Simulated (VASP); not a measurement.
## GaW8C8: single point with PBE

The system is GaW8C8, a slab with vacuum.

```
CELL_PARAMETERS angstrom
5.83319 0.00000 0.00000
-2.91659 5.05169 0.00000
0.00000 0.00000 16.25915
ATOMIC_POSITIONS crystal
W 0.00000 0.00000 0.06150
W 0.00007 0.00013 0.23989
W 0.00000 0.50000 0.06150
W 0.99948 0.49980 0.23591
W 0.50000 0.00000 0.06150
W 0.50033 0.00063 0.23589
W 0.50000 0.50000 0.06150
W 0.50034 0.49980 0.23591
C 0.33286 0.16652 0.14270
C 0.33373 0.16682 0.31052
C 0.33338 0.66675 0.14147
C 0.33336 0.66670 0.30299
C 0.83369 0.16652 0.14269
C 0.83310 0.16682 0.31052
C 0.83371 0.66738 0.14270
C 0.83322 0.66641 0.31049
Ga 0.66665 0.33327 0.39222
```

```
Program                : VASP 6.6.1
Task                   : single point
Functional             : PBE
Potentials or basis    : VASP PAW PBE potentials, release 64 (W_sv, C, Ga_d)
Cutoff                 : 520 eV
k mesh                 : 5 × 5 × 1
Occupations            : gaussian, width 0.1 eV
Spin                   : no spin polarisation
Dipole correction      : no
Further INCAR settings : LREAL = Auto; ALGO = Normal; EDIFF = 1e-06; NBANDS = 92
```

* Largest force: 0.360 eV/Å
* Band gap on the k mesh: zero (an odd number of electrons rules out a gap without spin polarisation)

Forces on the atoms (eV/Å):
```
W    0.001  0.005  0.360
W    0.001 -0.003 -0.011
W   -0.065 -0.033 -0.199
W   -0.009 -0.008 -0.026
W    0.000  0.079 -0.200
W   -0.001  0.012 -0.022
W    0.067 -0.033 -0.198
W    0.009 -0.009 -0.026
C   -0.006 -0.007 -0.013
C   -0.009  0.000  0.069
C   -0.001 -0.003  0.006
C    0.000  0.001  0.114
C    0.005 -0.007 -0.012
C    0.010 -0.001  0.069
C   -0.001  0.001 -0.014
C   -0.001  0.007  0.075
Ga   0.000  0.000  0.027
```

Levels at points of the mesh, in eV from the Fermi level:
```
           k point  band 76  band 77  band 78  band 79  band 80  band 81
(0.00, 0.00, 0.00)     0.26     0.36     0.36     0.45     0.66     0.66
```

Wall time 29 min on 1 thread of Intel(R) Xeon(R) Platinum 8259CL CPU @ 2.50GHz (Skylake/Cascade Lake), on a shared host, peak memory 0.81 GiB.

Caveat: there is no dipole correction, which matters where the two faces differ; spin-orbit coupling is left out, which moves the levels of the heavy elements; an odd number of electrons without spin polarisation forces a metal; a magnetic or distorted state may lie lower.
